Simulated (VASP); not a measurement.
A run of VASP 6.6.1 is set up as follows.

The input INCAR:

```
SYSTEM = KYSe2
  PREC = Accurate
  ENCUT = 500
  EDIFF = 1E-6
  ISMEAR = 0
  SIGMA = 0.01
  LREAL = .FALSE.
  LASPH = .TRUE.
  NELM = 120
  ALGO = Normal
  ISIF = 2
  LWAVE = .FALSE.
  LCHARG = .TRUE.
  LELF = .TRUE.
  LVHAR = .TRUE.
  NBANDS = 24
  GGA_COMPAT = .FALSE.
```

File KPOINTS:

```
regular mesh
0
G
  4 4 2
  0 0 0
```

Contents of POSCAR:

```
KYSe2
1.0
    4.3197464719      0.0000000000      0.0000000000
    0.0000000000      4.3197464719      0.0000000000
    0.0000000000      0.0000000000      5.8682761253
K Se Y
1 2 1
Direct
    0.0000000000      0.0000000000      0.0000000000
    0.0000000000      0.0000000000      0.5000000000
    0.5000000000      0.5000000000      0.0000000000
    0.5000000000      0.5000000000      0.5000000000
```

Potentials or basis: VASP PAW LDA potentials, release 64 (K_sv, Se, Y_sv).

Launch:

```bash
$ cat potpaw_LDA.64/K_sv/POTCAR potpaw_LDA.64/Se/POTCAR potpaw_LDA.64/Y_sv/POTCAR > POTCAR
$ mpirun -np 1 vasp_std > vasp.out
```

**Question.** Predict the band gap on the k mesh.

**Answer.** 0.01 eV.

**Question.** What does it give for the pressure?

**Answer.** -3.1 GPa.

Stress tensor (GPa, compression positive):
```
-3.38  0.00  0.00
 0.00 -3.38  0.00
 0.00  0.00 -2.56
```

Caveat: the k points lie up to 0.54 Å⁻¹ apart; semilocal functionals underestimate gaps, and a narrow one can read as zero. A k mesh can miss the band edges.

Run time: the LDA single point behind this (4 atoms in its input) took 24 s (wall time) on one MPI rank of Intel Xeon 8481C. The host was shared, so the time is rough.
